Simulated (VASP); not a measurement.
# Zn (Im-3m) in VASP: single point with PBE

Aim: the single point of Zn with PBE.

All numbers are computed with VASP 6.6.1; they aren't measurements. Logs are shortened: lines on timing, memory, paths and dates and some standing lists are left out, and cuts for length are marked.

### Step 1. The cell of the first run

It takes space group Im-3m (No. 229, cubic). The conventional cell has a = 3.116 Å, b = 3.116 Å, c = 3.116 Å, α = 90.00°, β = 90.00°, γ = 90.00°. Within 3.6 Å of Zn (site symmetry m-3m) lie 14 Zn at 2.70 to 3.12 Å.

This isn't the form of Zn at room conditions, which is hcp.

### Step 2. Single point, PBE

INCAR reads:

```
SYSTEM = Zn
  ALGO = Normal
  EDIFF = 1E-6
  ENCUT = 520
  GGA = PE
  ISIF = 2
  ISMEAR = 0
  LASPH = .True.
  LCHARG = .False.
  LREAL = .False.
  LWAVE = .False.
  NBANDS = 12
  NELM = 80
  PREC = Accurate
  SIGMA = 0.05
```

KPOINTS reads:

```
k-points
0
Gamma
  8 8 8
  0 0 0
```

POSCAR reads:

```
Zn
1.0
   -1.5579542547      1.5579542547      1.5579542547
    1.5579542547     -1.5579542547      1.5579542547
    1.5579542547      1.5579542547     -1.5579542547
Zn
1
Direct
    0.0000000000      0.0000000000      0.0000000000
```

Potentials or basis: VASP PAW PBE potentials, release 64 (Zn).

On the command line:

```
$ cat potpaw_PBE.64/Zn/POTCAR > POTCAR
$ mpirun -np 1 vasp_std > vasp.out
```

OUTCAR:

```text
SYSTEM = Zn
   EDIFF = 1E-6
   ENCUT = 520
   GGA = PE
   ISIF = 2
   ISMEAR = 0
   LASPH = .True.
   LREAL = .False.
   NELM = 80
   PREC = Accurate

 ion  position               nearest neighbor table
   1  0.000  0.000  0.000-

  LATTYP: Found a body centered cubic cell.
 ALAT       =     3.1159085094

  Lattice vectors:

 A1 = (  -1.5579542547,   1.5579542547,   1.5579542547)
 A2 = (   1.5579542547,  -1.5579542547,   1.5579542547)
 A3 = (   1.5579542547,   1.5579542547,  -1.5579542547)

Analysis of symmetry for initial positions (statically):
=====================================================================
 Subroutine PRICEL returns:
 Original cell was already a primitive cell.

 Routine SETGRP: Setting up the symmetry group for a
 body centered cubic supercell.

 Subroutine GETGRP returns: Found 48 space group operations
 (whereof 48 operations were pure point group operations)
 out of a pool of 48 trial point group operations.

The static configuration has the point symmetry O_h .

Analysis of symmetry for dynamics (positions and initial velocities):
=====================================================================
 Subroutine PRICEL returns:
 Original cell was already a primitive cell.

 Routine SETGRP: Setting up the symmetry group for a
 body centered cubic supercell.

 Subroutine GETGRP returns: Found 48 space group operations
 (whereof 48 operations were pure point group operations)
 out of a pool of 48 trial point group operations.

The dynamic configuration has the point symmetry O_h .

 Subroutine INISYM returns: Found 48 space group operations
 (whereof 48 operations are pure point group operations),
 and found     1 'primitive' translations

----------------------------------------------------------------------------------------

                                     Primitive cell

  volume of cell :      15.1260

  direct lattice vectors                    reciprocal lattice vectors
    -1.557954255  1.557954255  1.557954255     0.000000000  0.320933685  0.320933685
     1.557954255 -1.557954255  1.557954255     0.320933685  0.000000000  0.320933685
     1.557954255  1.557954255 -1.557954255     0.320933685  0.320933685  0.000000000

  length of vectors
     2.698455925  2.698455925  2.698455925     0.453868770  0.453868770  0.453868770

  position of ions in fractional coordinates (direct lattice)
     0.000000000  0.000000000  0.000000000

  ion indices of the primitive-cell ions
   primitive index   ion index
                 1           1

----------------------------------------------------------------------------------------

 KPOINTS: k-points

Automatic generation of k-mesh.
 Grid dimensions read from file:
 generate k-points for:    8    8    8

 Generating k-lattice:

  Cartesian coordinates                     Fractional coordinates (reciprocal lattice)
     0.000000000  0.040116711  0.040116711     0.125000000  0.000000000  0.000000000
     0.040116711  0.000000000  0.040116711     0.000000000  0.125000000  0.000000000
     0.040116711  0.040116711  0.000000000     0.000000000  0.000000000  0.125000000

  Length of vectors
     0.056733596  0.056733596  0.056733596

  Shift w.r.t. Gamma in fractional coordinates (k-lattice)
     0.000000000  0.000000000  0.000000000

 Subroutine IBZKPT returns following result:
 ===========================================

 Found     29 irreducible k-points:

 Following reciprocal coordinates:
            Coordinates               Weight
  0.000000  0.000000  0.000000      1.000000
  0.125000  0.000000  0.000000     12.000000
  0.250000  0.000000  0.000000     12.000000
  0.375000  0.000000  0.000000     12.000000
  0.500000  0.000000  0.000000      6.000000
  0.125000  0.125000  0.000000     24.000000
[... 16 lines left out ...]
 -0.250000  0.250000  0.250000      6.000000
 -0.375000  0.375000  0.250000     24.000000
 [... further k-points ...]
   k-points           NKPTS =     29   k-points in BZ     NKDIM =     29   number of bands    NBANDS=     12
   number of dos      NEDOS =    301   number of ions     NIONS =      1
   total plane-waves  NPLWV =   8000
   dimension x,y,z NGX =    20 NGY =   20 NGZ =   20
   dimension x,y,z NGXF=    40 NGYF=   40 NGZF=   40
   ions per type =               1
   NGX,Y,Z   is equivalent  to a cutoff of  12.32, 12.32, 12.32 a.u.
   NGXF,Y,Z  is equivalent  to a cutoff of  24.64, 24.64, 24.64 a.u.
 SYSTEM =  Zn
   PREC   = accura    normal or accurate (medium, high low for compatibility)
   ISTART =      0    job   : 0-new  1-cont  2-samecut
   ICHARG =      2    charge: 1-file 2-atom 10-const
   ISPIN  =      1    spin polarized calculation?
   LNONCOLLINEAR =      F non collinear calculations
   LSORBIT =      F    spin-orbit coupling
   LASPH  =      T    aspherical Exc in radial PAW
   ENCUT  =  520.0 eV  38.22 Ry    6.18 a.u.   5.02  5.02  5.02*2*pi/ulx,y,z
   NELM   =     80;   NELMIN=  2; NELMDL= -5     # of ELM steps
   EDIFF  = 0.1E-05   stopping-criterion for ELM
   LREAL  =      F    real-space projection
   EDIFFG = 0.1E-04   stopping-criterion for IOM
   NSW    =      0    number of steps for IOM
   IBRION =     -1    ionic relax: 0-MD 1-quasi-New 2-CG
   NFREE  =      0    steps in history (QN), initial steepest desc. (CG)
   ISIF   =      2    stress and relaxation
   ISYM   =      2    0-nonsym 1-usesym 2-fastsym
   POTIM  = 0.5000    time-step for ionic-motion
   TEBEG  =    0.0;   TEEND  =   0.0 temperature during run
   PSTRESS=    0.0 pullay stress
   NELECT =      12.0000    total number of electrons
   NUPDOWN=      -1.0000    fix difference up-down
   EMIN   =  10.00;   EMAX   =-10.00  energy-range for DOS
   EFERMI =   0.00;   METHOD = LEGACY
   ISMEAR =     0;   SIGMA  =   0.05  broadening in eV -4-tet -1-fermi 0-gaus
   EFERMI_NEDOS =   21; number of points for ismear=-14 and -15
   IALGO  =     38    algorithm
   IMIX   =      4    mixing-type and parameters
     AMIX     =   0.40;   BMIX     =  1.00
     AMIX_MAG =   1.60;   BMIX_MAG =  1.00
  volume/ion in A,a.u.               =      15.13       102.08
  Fermi-wavevector in a.u.,A,eV,Ry     =   1.515516  2.863910 31.249711  2.296789
  Thomas-Fermi vector in A             =   2.625029
   LORBIT       =      0    0 simple, 1 ext, 2 COOP (PROOUT), +10 PAW based schemes
   GGA     = PE    functional components
   LHFCALC =     F    Hartree Fock is set to
   AEXX    =    0.0000 exact exchange contribution
   IVDW    =     0    specifies the selected vdW correction
   LEPSILON=     F    determine dielectric tensor
   LRPA    =     F    only Hartree local field effects (RPA)
 non-spin polarized calculation
 Gauss-broadening in eV      SIGMA  =   0.05
  energy-cutoff  :      520.00
  volume of cell :       15.13
 maximum number of plane-waves:       420
   NGX =  9   NGY =  9   NGZ =  9

 number of electron      12.0000023 magnetization

 Free energy of the ion-electron system (eV)
  ---------------------------------------------------
  ext. energy  EPLUGINS =         0.00000000
  ---------------------------------------------------
  free energy    TOTEN  =        -1.01156389 eV

  energy without entropy =       -1.01091138  energy(sigma->0) =       -1.01123764

 E-fermi :   3.0496     XC(G=0): -11.5980

 val. band max:        2.9401038276   @ k =   0.3750   0.1250   0.1250
 cond. band min:       3.0569112409   @ k =   0.5000   0.5000   0.2500
 fundamental gap:      0.1168074134
 Fermi energy:         3.0495603437

 k-point     1 :       0.0000    0.0000    0.0000
  band No.  band energies     occupation
      1      -7.2702      2.00000
      2      -4.5900      2.00000
      3      -4.5900      2.00000
      4      -4.5900      2.00000
      5      -4.0747      2.00000
      6      -4.0747      2.00000
      7      22.5541      0.00000
      8      22.5541      0.00000
      9      22.5541      0.00000
     10      24.1382      0.00000
     11      24.1382      0.00000
     12      24.1382      0.00000

 k-point     2 :       0.1250    0.0000    0.0000
  band No.  band energies     occupation
      1      -6.7770      2.00000
      2      -4.6360      2.00000
      3      -4.5769      2.00000
      4      -4.4739      2.00000
      5      -4.1131      2.00000
      6      -4.0717      2.00000
      7      17.5495      0.00000
      8      20.0464      0.00000
      9      20.6628      0.00000
     10      22.0172      0.00000
     11      22.3689      0.00000
     12      24.1616      0.00000

 k-point     3 :       0.2500    0.0000    0.0000
  band No.  band energies     occupation
      1      -5.5779      2.00000
      2      -4.7465      2.00000
      3      -4.3131      2.00000
      4      -4.1809      2.00000
      5      -4.1457      2.00000
      6      -4.0617      2.00000
      7      11.3944      0.00000
      8      17.2274      0.00000
      9      18.1882      0.00000
     10      20.1311      0.00000
     11      21.1325      0.00000
     12      25.7829      0.00000
[... 286 lines left out ...]
 k-point    23 :      -0.2500    0.2500    0.2500
  band No.  band energies     occupation
      1      -4.7827      2.00000
      2      -4.5870      2.00000
      3      -4.3848      2.00000
      4      -4.3848      2.00000
      5      -4.1962      2.00000
      6      -2.5709      2.00000
      7      12.2652      0.00000
      8      12.2652      0.00000
      9      14.1132      0.00000
     10      14.8203      0.00000
     11      28.0787      0.00000
     12      28.0787      0.00000

 k-point    24 :      -0.3750    0.3750    0.2500
  band No.  band energies     occupation
      1      -4.8523      2.00000
      2      -4.7251      2.00000
      3      -4.3812      2.00000
      4      -4.2249      2.00000
      5      -3.9202      2.00000
      6      -0.1721      2.00000
      7       7.7686      0.00000
      8      10.5373      0.00000
      9      13.2613      0.00000
     10      16.0586      0.00000
     11      23.5851      0.00000
     12      27.0145      0.00000

 [... further k-points ...]

------------------------ aborting loop because EDIFF is reached ----------------------------------------

  FORCE on cell =-STRESS in cart. coord.  units (eV):
  Direction    XX          YY          ZZ          XY          YZ          ZX
  --------------------------------------------------------------------------------------
  -------------------------------------------------------------------------------------
  Total        0.0545795      0.0545795      0.0545795     -0.0000000     -0.0000000      0.0000000
  in kB        5.7811787      5.7811787      5.7811787     -0.0000000     -0.0000000      0.0000000
  external PRESSURE =       5.7811787 kB  Pullay stress =       0.0000000 kB

 VOLUME and BASIS-vectors are now :
 -----------------------------------------------------------------------------
  energy-cutoff  :      520.00
  volume of cell :       15.13
      direct lattice vectors                 reciprocal lattice vectors
    -1.557954255  1.557954255  1.557954255     0.000000000  0.320933685  0.320933685
     1.557954255 -1.557954255  1.557954255     0.320933685  0.000000000  0.320933685
     1.557954255  1.557954255 -1.557954255     0.320933685  0.320933685  0.000000000

 POSITION                                       TOTAL-FORCE (eV/Angst)
 -----------------------------------------------------------------------------------
      0.00000      0.00000      0.00000        -0.000000     -0.000000      0.000000
 -----------------------------------------------------------------------------------
    total drift:                                0.000000     -0.000000      0.000000

  FREE ENERGIE OF THE ION-ELECTRON SYSTEM (eV)
  ---------------------------------------------------
  free  energy   TOTEN  =        -1.0115638886 eV

  energy  without entropy=       -1.0109113828  energy(sigma->0) =       -1.01123764
```

Run time: 2.5 s. Hardware: 1 thread of Intel Xeon 6975P-C (Granite Rapids), shared host; peak memory 0.11 GiB.

What came out:

| Property | Result |
| --- | --- |
| Free energy | -1.0116 eV |
| Pressure | 0.6 GPa |
| Band gap on the k mesh | zero (bands 6 and 7 overlap by 5.18 eV) |

The gap in the log of VASP goes by the Fermi energy; the results here count the filled bands.